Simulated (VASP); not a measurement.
Input of a VASP 6.6.1 run:

The input INCAR:

```
SYSTEM = Rb2BrF3
PREC = Accurate
ENCUT = 600
EDIFF = 1E-6
ISMEAR = 0
SIGMA = 0.1
LREAL = .False.
LASPH = .True.
NELM = 120
ALGO = Normal
ISIF = 2
LWAVE = .False.
LCHARG = .True.
GGA = PE
LELF = .True.
LVHAR = .True.
NBANDS = 32
GGA_COMPAT = .False.
```

KPOINTS

```
Automatic mesh
0
Gamma
  3 3 3
  0 0 0
```

File POSCAR:

```
Rb2BrF3
1.0
    3.3705595449      1.9459934606      4.7202995206
   -3.3705595449      1.9459934606      4.7202995206
    0.0000000000     -3.8919869211      4.7202995206
Rb Br F
2 1 3
Direct
    0.3232470511      0.3232470511      0.3232470511
    0.6767529489      0.6767529489      0.6767529489
    0.0000000000      0.0000000000      0.0000000000
    0.1382599686      0.1382599686      0.1382599686
    0.8617400314      0.8617400314      0.8617400314
    0.5000000000      0.5000000000      0.5000000000
```

Potentials or basis: VASP PAW PBE potentials, release 64 (Rb_sv, Br, F).

The run is started by

```bash
$ cat potpaw_PBE.64/Rb_sv/POTCAR potpaw_PBE.64/Br/POTCAR potpaw_PBE.64/F/POTCAR > POTCAR
$ mpirun -np 1 vasp_std > vasp.out
```

Question: What does it give for the pressure?

Answer: 0.3 GPa.

Question: What does it give for the largest force?

Answer: 0.046 eV/Å.

Question: What does it give for the band gap on the k mesh?

Answer: 3.48 eV.

Stress tensor (GPa, compression positive):
```
0.40 0.00 0.00
0.00 0.40 0.00
0.00 0.00 0.23
```

A k mesh can miss the band edges.

Cost: the PBE single point behind this (6 atoms in its input) needed 76 s of wall time on one MPI rank of Intel Xeon 8481C. The host was shared, so the time is rough.
